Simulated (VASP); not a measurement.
# Mg33S31 (a cell with a defect) in VASP: a series of runs

Runs on Mg33S31 (a cell with a defect). Level: PBEsol. Tasks: single point, relaxation of the atoms.

Everything below comes from runs of VASP 6.6.1. Logs are shortened: lines on timing, memory, paths and dates and some standing lists are left out, and cuts for length are marked.

**1. The cell of the first run**

The cell holds a defect, 64 atoms: a = 10.364 Å, b = 10.364 Å, c = 10.364 Å, α = 90.00°, β = 90.00°, γ = 90.00°.

**2. Single point, PBEsol, collinear spin**

INCAR reads:

```
SYSTEM = Mg33S31
ALGO = Normal
EDIFF = 1E-6
ENCUT = 400
GGA = PS
GGA_COMPAT = .False.
ISIF = 2
ISMEAR = -1
ISPIN = 2
ISYM = -1
LASPH = .True.
LCHARG = .True.
LELF = .True.
LORBIT = 11
LREAL = Auto
LVHAR = .True.
LWAVE = .False.
MAGMOM = 0 0 0 0 0 0 0 0 0 0 0 0 0 0 0 0 0 0 0 0 0 0 0 0 0 0 0 0 0 0 0 0.143 0 0 0 0.143 0 0 0 0.143 0 0.143 0 0.143 0 0 0 0 0 0 0.143 0.143 0 0 0 0 0 0 0 0 0 0 0 0
NBANDS = 168
NELECT = 253.0
NELM = 200
PREC = Accurate
SIGMA = 0.05
```

KPOINTS reads:

```
explicit points
1
Reciprocal
  0.25000000   0.25000000   0.25000000 1
```

POSCAR reads:

```
Mg33S31
1.0
   10.3639610000      0.0000000000      0.0000000000
    0.0000000000     10.3639610000      0.0000000000
    0.0000000000      0.0000000000     10.3639610000
S Mg
31 33
Direct
    0.2499490000      0.9997160000      0.9999540000
    0.2497890000      0.9995260000      0.5002520000
    0.2498440000      0.4996220000      0.9993040000
    0.7498780000      0.9996170000      0.0002460000
    0.7498730000      0.9994540000      0.5002650000
    0.7497070000      0.4997380000      0.9999370000
    0.7502350000      0.4997230000      0.5002620000
    0.9993300000      0.2492100000      0.0008460000
    0.9963670000      0.2461970000      0.5010040000
    0.9990310000      0.7503900000      0.0001980000
    0.9950510000      0.7542620000      0.5003270000
    0.5007010000      0.2488900000      0.0004290000
    0.5045480000      0.2447590000      0.5004250000
    0.4999940000      0.7500600000      0.9997920000
    0.5027700000      0.7525760000      0.4996700000
    0.9994190000      0.0001830000      0.2498180000
    0.9990220000      0.9995820000      0.7510840000
    0.9965020000      0.5003550000      0.2470210000
    0.9951380000      0.4996570000      0.7552560000
    0.5005880000      0.9996240000      0.2495670000
    0.5001690000      0.9991110000      0.7506240000
    0.5046200000      0.4996130000      0.2456940000
    0.5027930000      0.4989940000      0.7534190000
    0.2504000000      0.2466510000      0.2471660000
    0.2498330000      0.2451250000      0.7552600000
    0.2495770000      0.7547920000      0.2455520000
    0.2491870000      0.7529440000      0.7534430000
    0.7504080000      0.2493630000      0.2499830000
    0.7497820000      0.2489020000      0.7511030000
    0.7498370000      0.7505370000      0.2494830000
    0.7490690000      0.7498830000      0.7505470000
    0.2505850000      0.4993060000      0.4985640000
    0.9998570000      0.9999020000      0.0004570000
    0.9965180000      0.0003580000      0.5004650000
    0.9962970000      0.4997420000      0.0012110000
    0.9887740000      0.5002450000      0.5016660000
    0.5000720000      0.9995120000      0.0001150000
    0.5033630000      0.9987210000      0.5002040000
    0.5031000000      0.4995920000      0.9993190000
    0.5121350000      0.4984180000      0.4998500000
    0.2500610000      0.2463350000      0.0011550000
    0.2503590000      0.2376310000      0.5017320000
    0.2494910000      0.7531320000      0.9993870000
    0.2485130000      0.7611320000      0.4997240000
    0.7500320000      0.2496010000      0.0006360000
    0.7505630000      0.2461950000      0.5006430000
    0.7494290000      0.7497170000      0.9999880000
    0.7489890000      0.7528840000      0.4999760000
    0.2500750000      0.0008910000      0.2468140000
    0.2496110000      0.9990230000      0.7535700000
    0.2504560000      0.5008390000      0.2370930000
    0.2484720000      0.4989870000      0.7605970000
    0.7500080000      0.0000710000      0.2501350000
    0.7496020000      0.9993130000      0.7503440000
    0.7507510000      0.5000450000      0.2466320000
    0.7489920000      0.4994050000      0.7534910000
    0.0010880000      0.2508280000      0.2515690000
    0.0002010000      0.2499650000      0.7503170000
    0.0000680000      0.7496160000      0.2504970000
    0.9997700000      0.7492720000      0.7499440000
    0.4998430000      0.2501050000      0.2508170000
    0.4995490000      0.2496260000      0.7501880000
    0.4992520000      0.7491950000      0.2503840000
    0.4985450000      0.7484360000      0.7490980000
```

Potentials or basis: VASP PAW PBE potentials, release 64 (S, Mg).

Launch:

```sh
$ cat potpaw_PBE.64/S/POTCAR potpaw_PBE.64/Mg/POTCAR > POTCAR
$ mpirun -np 1 vasp_std > vasp.out
```

OUTCAR:

```text
SYSTEM = Mg33S31
   EDIFF = 1E-6
   ENCUT = 400
   GGA = PS
   ISIF = 2
   ISMEAR = -1
   ISPIN = 2
   ISYM = -1
   LASPH = .True.
   LORBIT = 11
   LREAL = Auto
   NELECT = 253.0
   NELM = 200
   PREC = Accurate

 ion  position               nearest neighbor table
   1  0.250  1.000  1.000-  50 2.55  43 2.56  41 2.56  49 2.56  33 2.59  37 2.59
   2  0.250  1.000  0.500-  42 2.47  44 2.47  34 2.62  50 2.63  49 2.63  38 2.63
   3  0.250  0.500  0.999-  51 2.46  52 2.47  39 2.62  41 2.63  43 2.63  35 2.63
   4  0.750  1.000  0.000-  37 2.59  53 2.59  47 2.59  54 2.59  33 2.59  45 2.59
   5  0.750  0.999  0.500-  38 2.55  48 2.56  34 2.56  46 2.56  54 2.59  53 2.59
   6  0.750  0.500  1.000-  56 2.55  35 2.56  39 2.56  55 2.56  47 2.59  45 2.59
[... 44 lines left out ...]
  42  0.250  0.238  0.502-   2 2.47  25 2.63   9 2.63  13 2.64  24 2.64  32 2.71  50 3.60  34 3.60
                            49 3.61  38 3.61  62 3.65  58 3.66
  43  0.249  0.753  0.999-  27 2.55  26 2.55   1 2.56  10 2.60  14 2.60   3 2.63  51 3.59  50 3.60
                            52 3.61  49 3.63  33 3.64  37 3.64
  44  0.249  0.761  0.500-   2 2.47  11 2.63  27 2.63  26 2.64  15 2.64  32 2.71  34 3.60  50 3.61
                            38 3.61  49 3.61  59 3.65
  45  0.750  0.250  0.001-   8 2.58  12 2.58  28 2.58  29 2.59   4 2.59   6 2.59  35 3.64  55 3.64
                            39 3.64  56 3.64  53 3.66
  46  0.751  0.246  0.501-   9 2.55  13 2.55   5 2.56  29 2.60  28 2.60   7 2.63  40 3.60  34 3.60
                            36 3.61  38 3.63  54 3.64  53 3.64
  47  0.749  0.750  1.000-  14 2.59  31 2.59  30 2.59  10 2.59   4 2.59   6 2.59  55 3.64  39 3.64
                            56 3.64  35 3.64
  48  0.749  0.753  0.500-  11 2.55  15 2.55   5 2.56  30 2.60  31 2.60   7 2.62  38 3.60  40 3.60
                            36 3.61  34 3.63  54 3.64  53 3.64
  49  0.250  0.001  0.247-  24 2.55  26 2.55   1 2.56  20 2.60  16 2.60   2 2.63  41 3.60  42 3.61
                            44 3.61  43 3.63  33 3.64  37 3.64  57 3.66  61 3.66
  50  0.250  0.999  0.754-  27 2.55  25 2.55   1 2.55  21 2.60  17 2.60   2 2.63  42 3.60  43 3.60
                            44 3.61  41 3.63  33 3.64  37 3.64
  51  0.250  0.501  0.237-   3 2.46  26 2.63  18 2.63  22 2.64  24 2.64  32 2.71  43 3.59  35 3.59
                            39 3.60  41 3.60  63 3.65
  52  0.248  0.499  0.761-   3 2.47  19 2.63  25 2.63  27 2.63  23 2.64  32 2.72  35 3.61  43 3.61
                            41 3.62  39 3.62  58 3.65
  53  0.750  0.000  0.250-  28 2.58  16 2.58  20 2.58  30 2.59   4 2.59   5 2.59  46 3.64  38 3.64
                            34 3.64  48 3.64  45 3.66
  54  0.750  0.999  0.750-  17 2.58  31 2.59  21 2.59  29 2.59   4 2.59   5 2.59  38 3.64  46 3.64
                            34 3.64  48 3.64
  55  0.751  0.500  0.247-  18 2.55  22 2.55   6 2.56  30 2.60  28 2.60   7 2.63  35 3.60  40 3.61
                            36 3.62  39 3.63  47 3.64  45 3.64  59 3.66
  56  0.749  0.499  0.753-  19 2.55  23 2.55   6 2.55  31 2.60  29 2.60   7 2.62  40 3.60  39 3.60
                            36 3.60  35 3.63  47 3.64  45 3.64
  57  0.001  0.251  0.252-  24 2.58   9 2.59  18 2.59  16 2.60  28 2.60   8 2.60  49 3.66
  58  0.000  0.250  0.750-   9 2.58  25 2.59  19 2.59  17 2.60  29 2.60   8 2.60  52 3.65  42 3.66

  59  0.000  0.750  0.250-  18 2.58  26 2.59  11 2.59  30 2.59  10 2.59  16 2.60  44 3.65  55 3.66
[... 4 lines left out ...]
  62  0.500  0.250  0.750-  23 2.58  25 2.59  13 2.59  29 2.59  12 2.59  21 2.60  42 3.65
  63  0.499  0.749  0.250-  15 2.58  22 2.59  26 2.59  20 2.60  30 2.60  14 2.60  51 3.65
  64  0.499  0.748  0.749-  27 2.59  15 2.59  23 2.59  31 2.60  21 2.60  14 2.60

IMPORTANT INFORMATION: All symmetrisations will be switched off!
NOSYMM: (Re-)initialisation of all symmetry stuff for point group C_1.

----------------------------------------------------------------------------------------

                                     Primitive cell

  volume of cell :    1113.2105

  direct lattice vectors                    reciprocal lattice vectors
    10.363961000  0.000000000  0.000000000     0.096488206  0.000000000  0.000000000
     0.000000000 10.363961000  0.000000000     0.000000000  0.096488206  0.000000000
     0.000000000  0.000000000 10.363961000     0.000000000  0.000000000  0.096488206

  length of vectors
    10.363961000 10.363961000 10.363961000     0.096488206  0.096488206  0.096488206

  position of ions in fractional coordinates (direct lattice)
     0.249949000  0.999716000  0.999954000
     0.249789000  0.999526000  0.500252000
     0.249844000  0.499622000  0.999304000
     0.749878000  0.999617000  0.000246000
     0.749873000  0.999454000  0.500265000
     0.749707000  0.499738000  0.999937000
[... 56 lines left out ...]
     0.499252000  0.749195000  0.250384000
     0.498545000  0.748436000  0.749098000
[... 110 lines left out ...]
   EMIN   =  10.00;   EMAX   =-10.00  energy-range for DOS
   EFERMI =   0.00;   METHOD = LEGACY
   ISMEAR =    -1;   SIGMA  =   0.05  broadening in eV -4-tet -1-fermi 0-gaus
   EFERMI_NEDOS =   21; number of points for ismear=-14 and -15
   IALGO  =     38    algorithm
   IMIX   =      4    mixing-type and parameters
     AMIX     =   0.40;   BMIX     =  1.00
     AMIX_MAG =   1.60;   BMIX_MAG =  1.00
  volume/ion in A,a.u.               =      17.39       117.38
  Fermi-wavevector in a.u.,A,eV,Ry     =   0.999055  1.887939 13.580113  0.998110
  Thomas-Fermi vector in A             =   2.131319
   LORBIT       =     11    0 simple, 1 ext, 2 COOP (PROOUT), +10 PAW based schemes
   GGA     = PS    functional components
   LHFCALC =     F    Hartree Fock is set to
   AEXX    =    0.0000 exact exchange contribution
   IVDW    =     0    specifies the selected vdW correction
   LEPSILON=     F    determine dielectric tensor
   LRPA    =     F    only Hartree local field effects (RPA)
 spin polarized calculation
  energy-cutoff  :      400.00
  volume of cell :     1113.21
 maximum number of plane-waves:     20186
 NGX is ok and might be reduce to    70

 number of electron     252.9999956 magnetization       2.9750945

 Free energy of the ion-electron system (eV)
  ---------------------------------------------------
  ext. energy  EPLUGINS =         0.00000000
  ---------------------------------------------------
  free energy    TOTEN  =      -273.70678231 eV

  energy without entropy =     -273.69864428  energy(sigma->0) =     -273.70271329

 E-fermi :   6.6516     XC(G=0):  -9.8885

 val. band max:        6.4008112510   @ k =   0.2500   0.2500   0.2500
 cond. band min:       6.8867431716   @ k =   0.2500   0.2500   0.2500
 fundamental gap:      0.4859319207
 Fermi energy:         6.6516287349

 spin component 1

 k-point     1 :       0.2500    0.2500    0.2500
  band No.  band energies     occupation
      1      -8.9160      1.00000
      2      -8.5673      1.00000
      3      -8.5669      1.00000
      4      -8.4683      1.00000
      5      -8.2450      1.00000
      6      -8.2446      1.00000
[... 130 lines left out ...]
    137       8.3203      0.00000
    138       8.3827      0.00000
 Fermi energy:         6.6516287349

 spin component 2

 k-point     1 :       0.2500    0.2500    0.2500
  band No.  band energies     occupation
      1      -8.8982      1.00000
      2      -8.5481      1.00000
      3      -8.5477      1.00000
      4      -8.4553      1.00000
      5      -8.2280      1.00000
      6      -8.2276      1.00000
[... 130 lines left out ...]
    137       8.4165      0.00000
    138       8.4181      0.00000
 [bands above 138 left out]

------------------------ aborting loop because EDIFF is reached ----------------------------------------

  FORCE on cell =-STRESS in cart. coord.  units (eV):
  Direction    XX          YY          ZZ          XY          YZ          ZX
  --------------------------------------------------------------------------------------
  -------------------------------------------------------------------------------------
  Total       18.8420497     18.8281608     18.8365633     -2.4753568     -2.4778276     -2.4704626
  in kB       27.1182349     27.0982453     27.1103385     -3.5626329     -3.5661890     -3.5555891
  external PRESSURE =      27.1089396 kB  Pullay stress =       0.0000000 kB

 VOLUME and BASIS-vectors are now :
 -----------------------------------------------------------------------------
  energy-cutoff  :      400.00
  volume of cell :     1113.21
      direct lattice vectors                 reciprocal lattice vectors
    10.363961000  0.000000000  0.000000000     0.096488206  0.000000000  0.000000000
     0.000000000 10.363961000  0.000000000     0.000000000  0.096488206  0.000000000
     0.000000000  0.000000000 10.363961000     0.000000000  0.000000000  0.096488206

 POSITION                                       TOTAL-FORCE (eV/Angst)
 -----------------------------------------------------------------------------------
      2.59046     10.36102     10.36348        -0.003254      0.000843      0.012002
      2.58880     10.35905      5.18459         0.002432      0.000320      0.001371
      2.58937      5.17806     10.35675        -0.003317      0.003854      0.007743
      7.77171     10.35999      0.00255        -0.002015      0.000020     -0.002232
      7.77165     10.35830      5.18473         0.000316      0.003805      0.001690
      7.76993      5.17927     10.36331        -0.000208     -0.002600      0.009436
[... 56 lines left out ...]
      5.17423      7.76463      2.59497        -0.008685     -0.008569      0.020388
      5.16690      7.75676      7.76362        -0.014702     -0.014484     -0.017133
 -----------------------------------------------------------------------------------
    total drift:                                0.004306     -0.006687     -0.006200

  FREE ENERGIE OF THE ION-ELECTRON SYSTEM (eV)
  ---------------------------------------------------
  free  energy   TOTEN  =      -273.7067823051 eV

  energy  without entropy=     -273.6986442830  energy(sigma->0) =     -273.70271329

 total charge

# of ion       s       p       d       tot
------------------------------------------
    1        1.312   2.497   0.000   3.808
    2        1.309   2.500   0.000   3.809
    3        1.309   2.500   0.000   3.809
    4        1.309   2.488   0.000   3.797
    5        1.312   2.497   0.000   3.808
    6        1.312   2.497   0.000   3.808
[... 56 lines left out ...]
   63        0.141   0.132   0.041   0.314
   64        0.141   0.132   0.041   0.314
--------------------------------------------------
tot         45.657  81.531   1.329 128.517

 magnetization (x)

# of ion       s       p       d       tot
------------------------------------------
    1        0.003   0.009   0.000   0.012
    2        0.000   0.001   0.000   0.001
    3        0.000   0.001   0.000   0.001
    4        0.000  -0.000   0.000  -0.000
    5        0.003   0.009   0.000   0.012
    6        0.003   0.009   0.000   0.012
[... 56 lines left out ...]
   63        0.001   0.000   0.000   0.001
   64        0.002   0.000   0.000   0.002
--------------------------------------------------
tot          0.333   0.512   0.030   0.875
```

It took 8.9 min on 1 thread of Intel Xeon Platinum 8488C (Sapphire Rapids), shared host; peak memory 1 GiB.

Results:

```
Free energy                                           : -273.7068 eV
Largest force                                         : 0.028 eV/Å
Net moment                                            : 2.98 μB per cell
Site moments                                          : S +0.01, +0.00, -0.00, +0.03 (each value once); Mg +0.17, +0.00, +0.01, +0.05 (each value once) μB
Valence electrons inside the program's atomic spheres : S 3.81, 3.80, 3.79 (each value once); Mg 0.50, 0.32, 0.34, 0.31 (each value once)
```

Forces in eV/Å, atoms in the order of the input:
```
S   -0.003  0.001  0.012
S    0.002  0.000  0.001
S   -0.003  0.004  0.008
S   -0.002  0.000 -0.002
S    0.000  0.004  0.002
S    0.000 -0.003  0.009
S    0.003 -0.008 -0.001
S    0.000 -0.001  0.003
S    0.004  0.001  0.001
S   -0.011  0.008  0.000
S   -0.011  0.010  0.000
S    0.003 -0.006  0.000
S    0.009 -0.008  0.000
S    0.010  0.004 -0.001
S    0.010  0.010  0.000
S   -0.004  0.005 -0.001
S   -0.007  0.003  0.005
S    0.004 -0.006 -0.001
S   -0.017 -0.004  0.003
S    0.008  0.004 -0.007
S    0.007 -0.002  0.008
S    0.008  0.003 -0.018
S    0.013 -0.002  0.005
S    0.001 -0.001 -0.004
S   -0.004 -0.014  0.000
S    0.006  0.000 -0.012
S   -0.004  0.008  0.006
S    0.000 -0.003 -0.004
S    0.003 -0.010  0.008
S   -0.007  0.006 -0.011
S    0.006  0.010  0.009
Mg  -0.003 -0.001 -0.006
Mg  -0.001 -0.005 -0.001
Mg  -0.004 -0.002  0.000
Mg   0.005  0.003 -0.002
Mg  -0.006  0.002 -0.008
Mg  -0.005  0.001  0.001
Mg  -0.005 -0.009 -0.006
Mg   0.002 -0.007  0.003
Mg   0.004  0.011  0.001
Mg  -0.001 -0.003  0.004
Mg   0.001  0.001 -0.007
Mg   0.000  0.000 -0.001
Mg   0.009  0.002  0.001
Mg  -0.002  0.000 -0.005
Mg   0.001 -0.002 -0.005
Mg   0.006  0.002  0.003
Mg  -0.009  0.002  0.000
Mg  -0.002 -0.009 -0.005
Mg   0.000 -0.007  0.000
Mg  -0.001 -0.002  0.002
Mg   0.011  0.004  0.004
Mg  -0.001 -0.008  0.002
Mg   0.001  0.005 -0.001
Mg  -0.005 -0.003  0.003
Mg  -0.008  0.001  0.000
Mg   0.010  0.017  0.013
Mg   0.007  0.009 -0.013
Mg   0.012 -0.013  0.016
Mg   0.016 -0.008 -0.010
Mg  -0.019  0.009  0.011
Mg  -0.013  0.019 -0.015
Mg  -0.009 -0.009  0.020
Mg  -0.015 -0.014 -0.017
```

Caveat: the cell carries a net charge on a neutralising background, which shifts energy and pressure; the cell is charged against a uniform background, so pressure and absolute levels hang on convention; a moment this small can come from the mesh or the smearing; the PAW data sets were made with another functional, which shifts forces and pressure a little.

[end of part 1 of 3]
